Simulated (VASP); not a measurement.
Crystal: Te2Mo.

```
CELL_PARAMETERS angstrom
3.56565 0.00000 0.00000
-1.78283 3.08795 0.00000
0.00000 0.00000 14.64778
ATOMIC_POSITIONS crystal
Te 0.33333 0.66667 0.62782
Te 0.66667 0.33333 0.12782
Te 0.66667 0.33333 0.37218
Te 0.33333 0.66667 0.87218
Mo 0.33333 0.66667 0.25000
Mo 0.66667 0.33333 0.75000
```

- Program: VASP 6.6.1
- Task: relaxation of cell and atoms
- Functional: PBE
- Potentials or basis: VASP PAW PBE potentials, release 64 (Te, Mo_sv)
- Cutoff: 600 eV
- k mesh: 12 × 12 × 2
- Occupations: gaussian, width 0.02 eV
- Spin: no spin polarisation

At the start: pressure 0.7 GPa; volume 26.88 Å³/atom.

Task: How do energy, volume and symmetry change on relaxing?

Result: Over 15 steps the energy falls by 2.2 meV/atom and the volume is 27.88 Å³/atom (+3.7 %); space group P6_3/mmc (No. 194, to 0.1 Å) before and after.

The path:
```
step  energy change (eV)  largest force (eV/Å)  pressure (GPa)  volume (Å³)
   1              0.0000                0.2011            0.73       161.28
   2              0.0044                0.2851           -1.45       164.14
   3             -0.0074                0.0191           -0.26       162.53
   4             -0.0093                0.0282           -0.02       161.92
   5             -0.0094                0.0304            0.05       161.78
   6             -0.0094                0.0303            0.05       161.80
   7             -0.0094                0.0293            0.01       161.86
   8             -0.0094                0.0299            0.04       161.82
   9             -0.0096                0.0289            0.04       161.93
  10             -0.0102                0.0262            0.03       162.27
  11             -0.0111                0.0204            0.03       162.95
  12             -0.0125                0.0081            0.04       164.31
  13             -0.0132                0.0218            0.11       167.03
  14             -0.0121                0.0751           -0.41       168.27
  15             -0.0133                0.0027            0.00       167.27
```

Final structure:
```
Te Mo
1.0
     3.55524    0.00000    0.00000
    -1.77762    3.07893    0.00000
     0.00000    0.00000   15.28129
Te Mo
4 2
Cartesian
  0.0000 2.0526 9.6517
  1.7776 1.0263 2.0111
  1.7776 1.0263 5.6296
  0.0000 2.0526 13.2702
  0.0000 2.0526 3.8203
  1.7776 1.0263 11.4610
```

Caveat: this functional lacks dispersion, which binds layers or chains, so the pressure and a relaxed spacing across them are unreliable.

Time and hardware: the PBE cell relaxation behind this (6 atoms in its input) needed 36 min on one MPI rank of Intel Xeon Platinum 8259CL (Skylake/Cascade Lake). The command was `mpirun -np 1 vasp_std > vasp.out`. The host was shared, so the time is rough.
